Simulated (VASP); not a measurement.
# Ti14AsN16 (a cell with a defect) in VASP: single point with PBE

Aim: the single point of Ti14AsN16 (a cell with a defect) with PBE.

Program: VASP 6.6.1. These are calculated values, not measurements. Logs are shortened: lines on timing, memory, paths and dates and some standing lists are left out, and cuts for length are marked.

### Step 1. The cell of the first run

The cell holds a defect, 31 atoms: a = 7.355 Å, b = 7.355 Å, c = 7.355 Å, α = 109.47°, β = 109.47°, γ = 109.47°.

### Step 2. Single point, PBE

The input, INCAR:

```
SYSTEM = Ti14AsN16
PREC = Accurate ; ENCUT = 520
EDIFF = 1E-6 ; ISMEAR = 1
SIGMA = 0.1 ; LREAL = Auto
LASPH = .TRUE. ; NELM = 120
ALGO = Normal ; ISIF = 2
LWAVE = .FALSE. ; LCHARG = .FALSE.
GGA = PE ; NBANDS = 148
GGA_COMPAT = .FALSE.
```

The input, KPOINTS:

```
Automatic mesh
0
G
  3 3 3
  0 0 0
```

The input, POSCAR:

```
Ti14AsN16
1.0
   -4.2465873500      4.2465873500      4.2465873500
    4.2465873500     -4.2465873500      4.2465873500
    4.2465873500      4.2465873500     -4.2465873500
As Ti N
1 14 16
Direct
    0.2205607522      0.4414740227      0.2204943459
   -0.0179411122      0.2311003917      0.7324972369
   -0.0068511484      0.4895501561      0.4959809669
   -0.0007699123      0.7507449482      0.2436298643
    0.2365344021     -0.0145903039      0.7484565224
    0.2486772114      0.2311069852      0.4981170351
    0.2437025109      0.7507549562     -0.0008210122
    0.4964064851     -0.0068257162      0.4963228885
    0.4981950978      0.2311288852      0.2486144551
    0.4960554974      0.4895596931     -0.0069022482
    0.5066860334      0.7507431821      0.7510856924
    0.7485217512     -0.0145760572      0.2364714104
    0.7325667044      0.2310992143     -0.0180235313
    0.7503757105      0.5010937783      0.7502934091
    0.7511515099      0.7507298773      0.5065970208
   -0.0047226157     -0.0090892985      0.4952081110
   -0.0054189395      0.2472451202      0.2522474900
   -0.0056869194      0.4901867849     -0.0057547386
   -0.0061136150      0.7352554517      0.7409539097
    0.2485163763     -0.0099609396      0.2484497346
    0.2523113059      0.2472437074     -0.0054924103
    0.2457496842      0.4918603641      0.7456861802
    0.2441521661      0.7446849056      0.5001053375
    0.4952775786     -0.0090865904     -0.0047931429
    0.4942038929      0.2403210898      0.7456819415
    0.4955152989      0.4901873736      0.4954447717
    0.5001689180      0.7446723073      0.2440802260
    0.7411527753     -0.0099717718      0.7410896658
    0.7457587090      0.2403226205      0.4941432560
    0.7457583558      0.4918584802      0.2456803344
    0.7410044209      0.7352516839     -0.0061897938
```

Potentials or basis: VASP PAW PBE potentials, release 64 (As, Ti_sv, N).

The run is started by

```
$ cat potpaw_PBE.64/As/POTCAR potpaw_PBE.64/Ti_sv/POTCAR potpaw_PBE.64/N/POTCAR > POTCAR
$ mpirun -np 1 vasp_std > vasp.out
```

OUTCAR:

```text
SYSTEM = Ti14AsN16
   PREC = Accurate
   ENCUT = 520
   EDIFF = 1E-6
   ISMEAR = 1
   LREAL = Auto
   LASPH = .TRUE.
   NELM = 120
   ISIF = 2
   GGA = PE

 ion  position               nearest neighbor table
   1  0.221  0.441  0.220-  17 1.94  21 1.94  26 2.15  18 2.15
   2  0.982  0.231  0.732-  29 2.06  28 2.08  16 2.09  18 2.16  22 2.17  21 2.19  15 2.89   8 2.92

   3  0.993  0.490  0.496-  17 2.07  19 2.08  29 2.10  22 2.12  30 2.12  23 2.13
   4  0.999  0.751  0.244-  20 2.06  31 2.09  16 2.11  18 2.15  23 2.16  30 2.18   6 2.89  12 2.92

   5  0.237  0.985  0.748-  19 2.06  21 2.09  23 2.11  24 2.12  16 2.12  25 2.19   7 2.92  15 2.92

   6  0.249  0.231  0.498-  25 2.06  20 2.08  16 2.09  26 2.16  22 2.17  17 2.19   4 2.89   8 2.92

   7  0.244  0.751  0.999-  20 2.06  19 2.09  24 2.11  18 2.15  27 2.16  22 2.18   9 2.89   5 2.92
[... 15 lines left out ...]
  16  0.995  0.991  0.495-   6 2.09   2 2.09  15 2.11   4 2.11  12 2.12   5 2.12
  17  0.995  0.247  0.252-   1 1.94   3 2.07  12 2.09   6 2.19  13 2.19
  18  0.994  0.490  0.994-  14 2.12   7 2.15   4 2.15   1 2.15  13 2.16   2 2.16
  19  0.994  0.735  0.741-   5 2.06  14 2.07   3 2.08   7 2.09  15 2.09
  20  0.249  0.990  0.248-   7 2.06   4 2.06   6 2.08   9 2.08   8 2.09
  21  0.252  0.247  0.995-   1 1.94  10 2.07   5 2.09   9 2.19   2 2.19
  22  0.246  0.492  0.746-   3 2.12  10 2.12   6 2.17   2 2.17  11 2.18   7 2.18
  23  0.244  0.745  0.500-   5 2.11   3 2.13   8 2.14  11 2.16   4 2.16
  24  0.495  0.991  0.995-   9 2.09  13 2.09  11 2.11   7 2.11   5 2.12  12 2.12
  25  0.494  0.240  0.746-   6 2.06  13 2.06  10 2.10   8 2.12  14 2.18   5 2.19
  26  0.496  0.490  0.495-  14 2.12  15 2.15  11 2.15   1 2.15   9 2.16   6 2.16
  27  0.500  0.745  0.244-  12 2.11  10 2.13   8 2.14  15 2.16   7 2.16
  28  0.741  0.990  0.741-  11 2.06  15 2.06  13 2.08   2 2.08   8 2.09
  29  0.746  0.240  0.494-   2 2.06   9 2.06   3 2.10   8 2.12  14 2.18  12 2.19
  30  0.746  0.492  0.246-  10 2.12   3 2.12   9 2.17  13 2.17  15 2.18   4 2.18
  31  0.741  0.735  0.994-  12 2.06  14 2.07  10 2.08  11 2.09   4 2.09

  LATTYP: Found a body centered cubic cell.
 ALAT       =     8.4931747000

  Lattice vectors:

 A1 = (  -4.2465873500,   4.2465873500,   4.2465873500)
 A2 = (   4.2465873500,  -4.2465873500,   4.2465873500)
 A3 = (   4.2465873500,   4.2465873500,  -4.2465873500)

Analysis of symmetry for initial positions (statically):
=====================================================================
 Subroutine PRICEL returns:
 Original cell was already a primitive cell.

 Routine SETGRP: Setting up the symmetry group for a
 body centered cubic supercell.

 Subroutine GETGRP returns: Found  1 space group operations
 (whereof  1 operations were pure point group operations)
 out of a pool of 48 trial point group operations.

The static configuration has the point symmetry C_1 .

Analysis of symmetry for dynamics (positions and initial velocities):
=====================================================================
 Subroutine PRICEL returns:
 Original cell was already a primitive cell.

 Routine SETGRP: Setting up the symmetry group for a
 body centered cubic supercell.

 Subroutine GETGRP returns: Found  1 space group operations
 (whereof  1 operations were pure point group operations)
 out of a pool of 48 trial point group operations.

The dynamic configuration has the point symmetry C_1 .

 Subroutine INISYM returns: Found  1 space group operations
 (whereof  1 operations are pure point group operations),
 and found     1 'primitive' translations

----------------------------------------------------------------------------------------

                                     Primitive cell

  volume of cell :     306.3234

  direct lattice vectors                    reciprocal lattice vectors
    -4.246587350  4.246587350  4.246587350     0.000000000  0.117741603  0.117741603
     4.246587350 -4.246587350  4.246587350     0.117741603  0.000000000  0.117741603
     4.246587350  4.246587350 -4.246587350     0.117741603  0.117741603  0.000000000

  length of vectors
     7.355305049  7.355305049  7.355305049     0.166511771  0.166511771  0.166511771

  position of ions in fractional coordinates (direct lattice)
     0.220560752  0.441474023  0.220494346
     0.982058888  0.231100392  0.732497237
     0.993148852  0.489550156  0.495980967
     0.999230088  0.750744948  0.243629864
     0.236534402  0.985409696  0.748456522
     0.248677211  0.231106985  0.498117035
[... 23 lines left out ...]
     0.745758356  0.491858480  0.245680334
     0.741004421  0.735251684  0.993810206

  ion indices of the primitive-cell ions
   primitive index   ion index
                 1           1
                 2           2
                 3           3
                 4           4
                 5           5
                 6           6
[... 23 lines left out ...]
                30          30
                31          31

----------------------------------------------------------------------------------------

 KPOINTS: Automatic mesh

Automatic generation of k-mesh.
 Grid dimensions read from file:
 generate k-points for:    3    3    3

 Generating k-lattice:

  Cartesian coordinates                     Fractional coordinates (reciprocal lattice)
     0.000000000  0.039247201  0.039247201     0.333333333  0.000000000  0.000000000
     0.039247201  0.000000000  0.039247201     0.000000000  0.333333333  0.000000000
     0.039247201  0.039247201  0.000000000     0.000000000  0.000000000  0.333333333

  Length of vectors
     0.055503924  0.055503924  0.055503924

  Shift w.r.t. Gamma in fractional coordinates (k-lattice)
     0.000000000  0.000000000  0.000000000

 Subroutine IBZKPT returns following result:
 ===========================================

 Found     14 irreducible k-points:

 Following reciprocal coordinates:
            Coordinates               Weight
  0.000000  0.000000  0.000000      1.000000
  0.333333  0.000000  0.000000      2.000000
  0.000000  0.333333  0.000000      2.000000
  0.000000  0.000000  0.333333      2.000000
  0.333333  0.000000 -0.333333      2.000000
  0.333333 -0.333333  0.000000      2.000000
  0.000000  0.333333 -0.333333      2.000000
  0.333333  0.333333  0.000000      2.000000
  0.000000  0.333333  0.333333      2.000000
  0.333333  0.000000  0.333333      2.000000
 -0.333333 -0.333333 -0.333333      2.000000
 -0.333333  0.333333  0.333333      2.000000
  0.333333 -0.333333  0.333333      2.000000
  0.333333  0.333333 -0.333333      2.000000
   k-points           NKPTS =     14   k-points in BZ     NKDIM =     14   number of bands    NBANDS=    148
   number of dos      NEDOS =    301   number of ions     NIONS =     31
   total plane-waves  NPLWV = 175616
   dimension x,y,z NGX =    56 NGY =   56 NGZ =   56
   dimension x,y,z NGXF=   112 NGYF=  112 NGZF=  112
   ions per type =               1  14  16
   NGX,Y,Z   is equivalent  to a cutoff of  12.66, 12.66, 12.66 a.u.
   NGXF,Y,Z  is equivalent  to a cutoff of  25.31, 25.31, 25.31 a.u.
 SYSTEM =  Ti14AsN16
   PREC   = accura    normal or accurate (medium, high low for compatibility)
   ISTART =      0    job   : 0-new  1-cont  2-samecut
   ICHARG =      2    charge: 1-file 2-atom 10-const
   ISPIN  =      1    spin polarized calculation?
   LNONCOLLINEAR =      F non collinear calculations
   LSORBIT =      F    spin-orbit coupling
   LASPH  =      T    aspherical Exc in radial PAW
   ENCUT  =  520.0 eV  38.22 Ry    6.18 a.u.  13.68 13.68 13.68*2*pi/ulx,y,z
   NELM   =    120;   NELMIN=  2; NELMDL= -5     # of ELM steps
   EDIFF  = 0.1E-05   stopping-criterion for ELM
   LREAL  =      T    real-space projection
   EDIFFG = 0.1E-04   stopping-criterion for IOM
   NSW    =      0    number of steps for IOM
   IBRION =     -1    ionic relax: 0-MD 1-quasi-New 2-CG
   NFREE  =      0    steps in history (QN), initial steepest desc. (CG)
   ISIF   =      2    stress and relaxation
   ISYM   =      2    0-nonsym 1-usesym 2-fastsym
   POTIM  = 0.5000    time-step for ionic-motion
   TEBEG  =    0.0;   TEEND  =   0.0 temperature during run
   PSTRESS=    0.0 pullay stress
   NELECT =     253.0000    total number of electrons
   NUPDOWN=      -1.0000    fix difference up-down
   EMIN   =  10.00;   EMAX   =-10.00  energy-range for DOS
   EFERMI =   0.00;   METHOD = LEGACY
   ISMEAR =     1;   SIGMA  =   0.10  broadening in eV -4-tet -1-fermi 0-gaus
   EFERMI_NEDOS =   21; number of points for ismear=-14 and -15
   IALGO  =     38    algorithm
   IMIX   =      4    mixing-type and parameters
     AMIX     =   0.40;   BMIX     =  1.00
     AMIX_MAG =   1.60;   BMIX_MAG =  1.00
  volume/ion in A,a.u.               =       9.88        66.68
  Fermi-wavevector in a.u.,A,eV,Ry     =   1.535990  2.902599 32.099737  2.359264
  Thomas-Fermi vector in A             =   2.642701
   LORBIT       =      0    0 simple, 1 ext, 2 COOP (PROOUT), +10 PAW based schemes
   GGA     = PE    functional components
   LHFCALC =     F    Hartree Fock is set to
   AEXX    =    0.0000 exact exchange contribution
   IVDW    =     0    specifies the selected vdW correction
   LEPSILON=     F    determine dielectric tensor
   LRPA    =     F    only Hartree local field effects (RPA)
 non-spin polarized calculation
 Methfessel and Paxton  Order N= 1 SIGMA  =   0.10
  energy-cutoff  :      520.00
  volume of cell :      306.32
 maximum number of plane-waves:      8250
   NGX = 27   NGY = 27   NGZ = 27

 number of electron     253.0000011 magnetization

 Free energy of the ion-electron system (eV)
  ---------------------------------------------------
  ext. energy  EPLUGINS =         0.00000000
  ---------------------------------------------------
  free energy    TOTEN  =      -293.44123364 eV

  energy without entropy =     -293.43992930  energy(sigma->0) =     -293.44079886

 E-fermi :  10.4679     XC(G=0): -12.6743

 val. band max:       10.4650937258   @ k =   0.0000   0.0000   0.3333
 cond. band min:      10.4704905763   @ k =  -0.3333   0.3333   0.3333
 fundamental gap:      0.0053968505
 Fermi energy:        10.4678566563

 k-point     1 :       0.0000    0.0000    0.0000
  band No.  band energies     occupation
      1     -47.3809      2.00000
      2     -47.3381      2.00000
      3     -47.3234      2.00000
      4     -47.3174      2.00000
      5     -47.2919      2.00000
      6     -47.2907      2.00000
[... 1963 lines left out ...]
    137      11.7033     -0.00000
    138      11.7822     -0.00000
 [bands above 138 left out]

------------------------ aborting loop because EDIFF is reached ----------------------------------------

  FORCE on cell =-STRESS in cart. coord.  units (eV):
  Direction    XX          YY          ZZ          XY          YZ          ZX
  --------------------------------------------------------------------------------------
  -------------------------------------------------------------------------------------
  Total        2.6588481      2.9834318      2.6623246     -0.0059201     -0.0017686      1.0816456
  in kB       13.9066952     15.6043801     13.9248782     -0.0309643     -0.0092504      5.6573807
  external PRESSURE =      14.4786512 kB  Pullay stress =       0.0000000 kB

 VOLUME and BASIS-vectors are now :
 -----------------------------------------------------------------------------
  energy-cutoff  :      520.00
  volume of cell :      306.32
      direct lattice vectors                 reciprocal lattice vectors
    -4.246587350  4.246587350  4.246587350     0.000000000  0.117741603  0.117741603
     4.246587350 -4.246587350  4.246587350     0.117741603  0.000000000  0.117741603
     4.246587350  4.246587350 -4.246587350     0.117741603  0.117741603  0.000000000

 POSITION                                       TOTAL-FORCE (eV/Angst)
 -----------------------------------------------------------------------------------
      1.87448     -0.00178      1.87504         0.061522     -0.001499      0.060149
     -0.07840      6.29962      2.04117         0.006209      0.003928      0.017139
     -0.03235      4.24480      4.19018         0.000040     -0.003307      0.006830
     -0.02062      2.08981      6.39683        -0.006358      0.008684     -0.014661
      6.35855     -0.00178      2.01071         0.015663      0.003859     -0.011115
      2.04068      2.18991     -0.07785         0.021712      0.004646      0.004784
[... 23 lines left out ...]
     -0.03490      2.12151      4.21234        -0.002842     -0.000769     -0.003182
      4.19587      4.24473      2.04875         0.005342     -0.000419      0.014744
 -----------------------------------------------------------------------------------
    total drift:                                0.016408      0.029072      0.018478

  FREE ENERGIE OF THE ION-ELECTRON SYSTEM (eV)
  ---------------------------------------------------
  free  energy   TOTEN  =      -293.4412336388 eV

  energy  without entropy=     -293.4399293044  energy(sigma->0) =     -293.44079886
```

Run time: 77 min. Hardware: 1 thread of Intel Xeon 8259CL, shared host; peak memory 0.68 GiB.

What came out:

| Property | Result |
| --- | --- |
| Free energy | -293.4412 eV |
| Pressure | 1.4 GPa |
| Largest force | 0.086 eV/Å |
| Band gap on the k mesh | zero (an odd number of electrons rules out a gap without spin polarisation) |

Forces on the atoms (eV/Å):
```
As   0.062 -0.001  0.060
Ti   0.006  0.004  0.017
Ti   0.000 -0.003  0.007
Ti  -0.006  0.009 -0.015
Ti   0.016  0.004 -0.011
Ti   0.022  0.005  0.005
Ti  -0.016  0.009 -0.006
Ti   0.010 -0.002  0.012
Ti   0.006  0.004  0.019
Ti   0.003 -0.004  0.003
Ti  -0.005 -0.008 -0.015
Ti  -0.012  0.004  0.013
Ti   0.017  0.002  0.005
Ti  -0.006  0.002 -0.006
Ti  -0.013 -0.008 -0.005
N    0.000 -0.001  0.000
N   -0.012 -0.001 -0.062
N   -0.007  0.005 -0.007
N    0.014 -0.001  0.006
N    0.006 -0.019  0.005
N   -0.062 -0.001 -0.012
N   -0.003 -0.001 -0.003
N   -0.018 -0.001 -0.001
N    0.000 -0.001  0.000
N    0.001 -0.001 -0.003
N   -0.006 -0.008 -0.007
N   -0.001 -0.001 -0.018
N    0.005  0.016  0.006
N   -0.003 -0.001  0.001
N   -0.003 -0.001 -0.003
N    0.005  0.000  0.015
```

Stress tensor (GPa, compression positive):
```
1.39 0.00 0.57
0.00 1.56 0.00
0.57 0.00 1.39
```

Levels at points of the mesh, in eV from the Fermi level:
```csv
k point,band 123,band 124,band 125,band 126,band 127,band 128,band 129,band 130,band 131,band 132
"(0.00, 0.00, 0.00)",-1.72,-1.68,-0.26,-0.19,-0.10,0.82,0.93,0.96,0.98,1.00
```

Caveat: an odd number of electrons without spin polarisation forces a metal; a magnetic or distorted state may lie lower.
